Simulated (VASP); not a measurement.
## Mo: single point with PBE

Crystal: Mo.

```
Mo
1.0
    -1.58025    1.58025    1.58025
     1.58025   -1.58025    1.58025
     1.58025    1.58025   -1.58025
Mo
1
Cartesian
  0.0000 0.0000 0.0000
```

```yaml
Program: VASP 6.6.1
Task: single point
Functional: PBE
Potentials_or_basis: VASP PAW PBE potentials, release 64 (Mo_sv)
Cutoff: 500 eV
k_mesh: 18 × 18 × 18
Occupations: gaussian, width 0.1 eV
Spin: no spin polarisation
Dipole_correction: no
Further_INCAR_settings: ALGO = Normal; EDIFF = 1e-06; NBANDS = 13
```

```
Pressure               : 0.5 GPa
Band gap on the k mesh : zero (bands 7 and 8 overlap by 5.27 eV)
```

Levels at points of the mesh, in eV from the Fermi level:
| k point | band 5 | band 6 | band 7 | band 8 | band 9 | band 10 |
| --- | --- | --- | --- | --- | --- | --- |
| (0.00, 0.00, 0.00) | -7.22 | -1.36 | -1.36 | -1.36 | 1.63 | 1.63 |
| (0.50, 0.00, 0.00) | -5.28 | -3.37 | 1.57 | 1.65 | 2.27 | 4.66 |
| (0.50, 0.50, 0.50) | -5.38 | -5.38 | 3.91 | 3.91 | 3.91 | 8.97 |

Run time: 16 s on 1 thread of Intel Xeon 8481C, with other jobs on the host, peak memory 0.15 GiB.
